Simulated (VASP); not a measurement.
# LiSi54 (a cell with a defect) in VASP: further runs, part 2 of 2

VASP 6.6.1. Earlier steps stand in the parts before.

### Step 3. Single point, PBE

File INCAR:

```
SYSTEM = LiSi54
ALGO     = Normal         ! electronic algorithm
EDIFF    = 1E-6           ! SCF threshold, eV
ENCUT    = 520            ! plane-wave cutoff, eV
GGA      = PE             ! functional
ISIF     = 2              ! what is computed and relaxed
ISMEAR   = 0              ! smearing method
LASPH    = .TRUE.         ! aspherical terms in the spheres
LCHARG   = .TRUE.         ! write CHGCAR
LELF     = .TRUE.         ! ELF
LREAL    = Auto         
LUSENCCL = .FALSE.      
LVHAR    = .TRUE.       
LWAVE    = .FALSE.        ! write WAVECAR
NBANDS   = 142            ! bands
NELECT   = 218.0        
NELM     = 100            ! most SCF steps
PREC     = Accurate       ! precision mode
SIGMA    = 0.02           ! smearing width, eV
```

File KPOINTS:

```
k-points
0
G
  2 2 2
  0 0 0
```

File POSCAR:

```
LiSi54
1.0
   -8.2051406323      0.0000000000      8.2051406323
   -8.2051406323     -8.2051406323      0.0000000000
    0.0000000000     -8.2051406323      8.2051406323
Si Li
54 1
Direct
    0.2501666445      0.9173411934      0.2501706664
    0.2501513493      0.5822881306      0.2501659742
    0.2500178354      0.2500065010      0.2499538511
    0.2501704836      0.9173458856      0.5822586369
    0.2503708458      0.5832091386      0.5831802542
    0.2501593930      0.2501647555      0.5822659494
    0.2579526171      0.9139997516      0.9139964610
    0.2501498868      0.5822845962      0.9173495419
    0.2501539086      0.2501600024      0.9173605106
    0.5823032431      0.9173404013      0.2501543961
    0.5831854949      0.5831800105      0.2504227645
    0.5822905071      0.2501522633      0.2501640852
    0.5822074495      0.9176906695      0.5822966618
    0.5831914667      0.5831861042      0.5831590480
    0.5832080417      0.2503836427      0.5831745261
    0.5821919714      0.9176984695      0.9177867068
    0.5821676573      0.5821947135      0.9178051709
    0.5822853884      0.2501529946      0.9173472872
    0.9139732439      0.9139738532      0.2580385998
    0.9173396700      0.5822998306      0.2501561024
    0.9173389997      0.2501694477      0.2501701789
    0.9176346680      0.9176598961      0.5823335290
    0.9176578242      0.5822398072      0.5823042790
    0.9173428997      0.2501744445      0.5822574791
    0.9139746454      0.9139761079      0.9139629454
    0.9176657461      0.5822244510      0.9177803084
    0.9139878079      0.2579841827      0.9139865891
    0.1667894021      0.1667954958      0.1668251114
    0.1677882881      0.8321662974      0.1678491036
    0.1667800787      0.4995657215      0.1668056724
    0.1667971411      0.1668038442      0.4995229434
    0.1671570984      0.8327592184      0.5000112349
    0.1671750140      0.5000247630      0.5000041662
    0.1678041927      0.1678224739      0.8321572178
    0.1677954177      0.8321667240      0.8321378397
    0.1671805593      0.5000188521      0.8327406325
    0.4995730340      0.1667820286      0.1668006755
    0.4999786334      0.8327207669      0.1673031654
    0.4999636428      0.4999607178      0.1673163278
    0.5000126974      0.1672069452      0.4999916130
    0.4999935630      0.8327293591      0.4999539537
    0.4999727224      0.4999808881      0.4999999005
    0.5000064208      0.1672122467      0.8327336856
    0.5056521498      0.8313711252      0.8314758157
    0.4999726615      0.4999716865      0.8327129669
    0.8321691615      0.1677956615      0.1678413645
    0.8321769006      0.8321708068      0.1678063255
    0.8327245450      0.4999774146      0.1672984122
    0.8327554403      0.1671826921      0.5000001443
    0.8313596080      0.8313916611      0.5057260669
    0.8327331981      0.4999935021      0.4999557209
    0.8321673943      0.1678054724      0.8321336350
    0.8313500409      0.8313825814      0.8314914157
    0.8313388893      0.5056806076      0.8314780704
   -0.0000976827     -0.0000434484      0.0000489327
```

Potentials or basis: VASP PAW PBE potentials, release 64 (Si, Li_sv).

Command:

```sh
$ cat potpaw_PBE.64/Si/POTCAR potpaw_PBE.64/Li_sv/POTCAR > POTCAR
$ mpirun -np 1 vasp_std > vasp.out
```

Wall time 4.8 min (1 × NVIDIA H100 80GB with 1 thread of AMD EPYC 7R13 (Zen 3), shared host); peak memory 2.3 GiB.

The run converged. Its results:

```yaml
Free_energy: -300.3254 eV
Largest_force: 0.007 eV/Å
```

Forces on the atoms (eV/Å):
```
Si   0.000 -0.006  0.002
Si   0.005  0.000  0.002
Si   0.003 -0.001  0.000
Si   0.000  0.002 -0.005
Si  -0.002  0.004  0.004
Si  -0.003  0.001 -0.003
Si  -0.001  0.002  0.002
Si   0.004  0.002  0.000
Si  -0.003 -0.002  0.001
Si   0.001 -0.003 -0.002
Si   0.004 -0.004  0.004
Si   0.004 -0.002  0.000
Si   0.000  0.000 -0.002
Si   0.005  0.003 -0.003
Si  -0.002 -0.004 -0.004
Si   0.000 -0.001 -0.001
Si  -0.002  0.000  0.000
Si   0.003  0.000 -0.002
Si   0.002 -0.002  0.002
Si   0.001  0.002  0.003
Si  -0.001 -0.001  0.005
Si  -0.007  0.000  0.000
Si   0.000  0.004  0.001
Si  -0.001  0.004 -0.001
Si   0.002  0.001 -0.002
Si   0.000  0.001  0.002
Si  -0.001 -0.002 -0.002
Si   0.001  0.005 -0.004
Si  -0.002  0.003  0.002
Si  -0.005 -0.001 -0.002
Si   0.001 -0.003  0.004
Si  -0.002  0.003  0.003
Si  -0.001  0.003  0.004
Si  -0.003  0.000  0.000
Si  -0.001  0.002  0.002
Si  -0.001  0.003  0.004
Si  -0.004  0.002  0.002
Si   0.001  0.002 -0.001
Si  -0.001  0.000  0.000
Si   0.000 -0.004 -0.003
Si   0.003 -0.001  0.001
Si   0.001  0.000  0.000
Si   0.000 -0.003 -0.003
Si   0.000  0.001  0.001
Si   0.001  0.000 -0.001
Si  -0.001 -0.002 -0.003
Si   0.003  0.000 -0.001
Si   0.001  0.001 -0.002
Si  -0.001 -0.003 -0.002
Si   0.001 -0.001  0.000
Si   0.003 -0.002  0.001
Si  -0.001 -0.002 -0.002
Si   0.001  0.001 -0.001
Si   0.000  0.000 -0.001
Li  -0.001  0.001  0.000
```

Levels at points of the mesh, in eV from the Fermi level:
```tsv
k point	band 105	band 106	band 107	band 108	band 109	band 110	band 111	band 112	band 113	band 114
(0.00, 0.00, 0.00)	-1.20	-1.20	-0.24	-0.24	-0.24	0.51	0.51	0.51	0.51	0.51
(0.50, 0.00, 0.00)	-1.42	-0.70	-0.70	-0.67	-0.67	0.81	0.81	0.82	0.86	0.87
(0.00, 0.50, 0.00)	-1.42	-0.70	-0.70	-0.67	-0.67	0.81	0.81	0.82	0.86	0.87
(0.00, 0.00, 0.50)	-1.42	-0.70	-0.70	-0.67	-0.67	0.81	0.81	0.82	0.86	0.87
(0.50, 0.50, 0.50)	-1.42	-0.70	-0.70	-0.67	-0.67	0.81	0.81	0.82	0.86	0.87
(0.50, 0.50, 0.00)	-1.41	-0.80	-0.80	-0.80	-0.79	0.48	0.52	1.38	1.48	1.69
(0.00, 0.50, 0.50)	-1.41	-0.80	-0.80	-0.80	-0.79	0.48	0.52	1.38	1.48	1.69
(0.50, 0.00, 0.50)	-1.41	-0.80	-0.80	-0.80	-0.79	0.48	0.52	1.38	1.48	1.69
```

Caveat: the cell carries a net charge on a neutralising background, which shifts energy and pressure; the cell is charged against a uniform background, so pressure and absolute levels hang on convention.

### Step 4. Single point, PBE

File INCAR:

```
SYSTEM = LiSi54
PREC = Accurate ; ENCUT = 520
EDIFF = 1E-6 ; ISMEAR = 0
SIGMA = 0.02 ; LREAL = Auto
LASPH = .TRUE. ; NELM = 60
ALGO = Normal ; ISIF = 2
LWAVE = .FALSE. ; LCHARG = .FALSE.
GGA = PE ; NELECT = 218.0
NBANDS = 142 ; LUSENCCL = .FALSE.
```

File KPOINTS:

```
Automatic mesh
0
G
  2 2 2
  0 0 0
```

File POSCAR:

```
LiSi54
1.0
   -8.2051406323      0.0000000000      8.2051406323
   -8.2051406323     -8.2051406323      0.0000000000
    0.0000000000     -8.2051406323      8.2051406323
Si Li
54 1
Direct
    0.2518324295      0.9186289227      0.2518575357
    0.2511171462      0.5821775292      0.2511761336
    0.2518309061      0.2443193956      0.2518552810
    0.2518106139      0.9186083259      0.5776072236
    0.2505446393      0.5827930579      0.5833417384
    0.2505372659      0.2499753011      0.5833291243
    0.2511370728      0.9178336286      0.9154842478
    0.2511395103      0.5822042807      0.9154919259
    0.2505740111      0.2500393463      0.9160169626
    0.5775573159      0.9186174056      0.2518419967
    0.5832856760      0.5827876955      0.2505997267
    0.5832734275      0.2499810292      0.2505927189
    0.5832608744      0.9172407686      0.5833220556
    0.5832715994      0.5828172501      0.5833332681
    0.5832868338      0.2500191760      0.5833333899
    0.5833358884      0.9172792201      0.9160302470
    0.5837433159      0.5832045073      0.9165082400
    0.5833336946      0.2500225276      0.9160350001
    0.9154333041      0.9178332630      0.2511955727
    0.9154399463      0.5821944698      0.2511996555
    0.9159906377      0.2500283776      0.2506203235
    0.9160101376      0.9172706889      0.5833793977
    0.9164572354      0.5831961589      0.5838104080
    0.9160156830      0.2500065010      0.5833776305
    0.9154872947      0.9178292411      0.9155270259
    0.9164890447      0.5832179745      0.9165326759
    0.9164848401      0.2504343426      0.9165276181
    0.1655008806      0.1678052896      0.1655281805
    0.1692821686      0.8360001745      0.1693368904
    0.1692919186      0.4920158204      0.1693467623
    0.1655352493      0.1677601959      0.5010290724
    0.1655281196      0.8323092566      0.5010366896
    0.1659234206      0.4998353086      0.5010673411
    0.1659387159      0.1677118726      0.8331673772
    0.1693189748      0.8360262557      0.8252946907
    0.1659401784      0.4998476789      0.8331693272
    0.5010039053      0.1677754912      0.1655529821
    0.5010105474      0.8323015176      0.1655465836
    0.5010077443      0.4998400617      0.1659727799
    0.5000935613      0.1667909255      0.5001530362
    0.5009614319      0.8323401519      0.5009998225
    0.5000995332      0.4996164214      0.5001587644
    0.5001215316      0.1668199927      0.8329105869
    0.5010118271      0.8326587936      0.8331627459
    0.5010119490      0.4998304945      0.8331632334
    0.8331173476      0.1677154679      0.1659837486
    0.8252470376      0.8360239400      0.1693704060
    0.8331190538      0.4998470086      0.1659860642
    0.8328699417      0.1668139598      0.5001742425
    0.8331084507      0.8326541014      0.5010746536
    0.8331082070      0.4998255586      0.5010758723
    0.8331289866      0.1677000507      0.8331772490
    0.8331313022      0.8326596467      0.8331789553
    0.8333116160      0.4999935021      0.8333793784
    0.0832411692     -0.2499565324      0.0832844348
```

Command:

```sh
$ cat potpaw_PBE.64/Si/POTCAR potpaw_PBE.64/Li_sv/POTCAR > POTCAR
$ mpirun -np 1 vasp_std > vasp.out
```

Wall time 3.5 min (1 × NVIDIA H100 80GB with 1 thread of AMD EPYC 7R13 (Zen 3), shared host); peak memory 2.3 GiB.

The run converged. Its results:

| Quantity | Value |
| --- | --- |
| Free energy | -300.3249 eV |
| Largest force | 0.007 eV/Å |

Forces on the atoms (eV/Å):
```
Si   0.000  0.000  0.000
Si  -0.001  0.000  0.006
Si   0.000  0.000  0.000
Si   0.000  0.000  0.000
Si   0.003  0.006  0.002
Si  -0.006 -0.003  0.003
Si  -0.004 -0.003  0.002
Si   0.003  0.004  0.001
Si  -0.002  0.003  0.000
Si   0.000  0.000  0.000
Si   0.005  0.003  0.002
Si  -0.003 -0.005  0.003
Si  -0.005 -0.005  0.002
Si   0.004  0.005  0.001
Si   0.000  0.000 -0.002
Si  -0.001 -0.002 -0.004
Si  -0.001  0.000  0.004
Si   0.002  0.002 -0.004
Si  -0.002 -0.004  0.001
Si   0.004  0.002  0.001
Si   0.003 -0.003 -0.001
Si   0.000 -0.001 -0.005
Si   0.000 -0.001  0.002
Si   0.002  0.001 -0.005
Si   0.001  0.000 -0.005
Si   0.003  0.002  0.000
Si  -0.002 -0.003  0.000
Si   0.000  0.000  0.004
Si  -0.002 -0.002  0.001
Si   0.002  0.002  0.001
Si  -0.001  0.000  0.001
Si  -0.001  0.001  0.001
Si  -0.001  0.002  0.001
Si   0.000  0.003 -0.001
Si  -0.002  0.002 -0.002
Si  -0.003  0.000 -0.001
Si   0.001 -0.001  0.001
Si   0.000 -0.002  0.001
Si   0.002 -0.001  0.001
Si   0.001  0.001 -0.002
Si   0.000  0.000  0.004
Si  -0.001  0.000 -0.002
Si   0.001 -0.001  0.000
Si   0.000  0.002 -0.003
Si  -0.002 -0.001 -0.002
Si   0.003  0.000  0.000
Si   0.002 -0.001 -0.002
Si   0.000 -0.003  0.000
Si   0.000  0.001 -0.001
Si   0.002  0.001 -0.003
Si  -0.001 -0.001 -0.002
Si   0.000  0.001  0.001
Si  -0.001  0.000  0.001
Si   0.000  0.001 -0.003
Li   0.000 -0.001  0.001
```

Levels at points of the mesh, in eV from the Fermi level:
```tsv
k point	band 105	band 106	band 107	band 108	band 109	band 110	band 111	band 112	band 113	band 114
(0.00, 0.00, 0.00)	-1.19	-1.19	-0.24	-0.24	-0.24	0.51	0.51	0.51	0.51	0.51
(0.50, 0.00, 0.00)	-1.42	-0.70	-0.70	-0.67	-0.67	0.81	0.81	0.82	0.86	0.87
(0.00, 0.50, 0.00)	-1.42	-0.70	-0.70	-0.67	-0.67	0.81	0.81	0.82	0.86	0.87
(0.00, 0.00, 0.50)	-1.42	-0.70	-0.70	-0.67	-0.67	0.81	0.81	0.82	0.86	0.87
(0.50, 0.50, 0.50)	-1.42	-0.70	-0.70	-0.67	-0.67	0.81	0.81	0.82	0.86	0.87
(0.50, 0.50, 0.00)	-1.41	-0.80	-0.80	-0.79	-0.78	0.48	0.52	1.38	1.48	1.69
(0.00, 0.50, 0.50)	-1.41	-0.80	-0.80	-0.79	-0.78	0.48	0.52	1.38	1.48	1.69
(0.50, 0.00, 0.50)	-1.41	-0.80	-0.80	-0.79	-0.78	0.48	0.52	1.38	1.48	1.69
```

Caveat: the cell carries a net charge on a neutralising background, which shifts energy and pressure; the cell is charged against a uniform background, so pressure and absolute levels hang on convention.
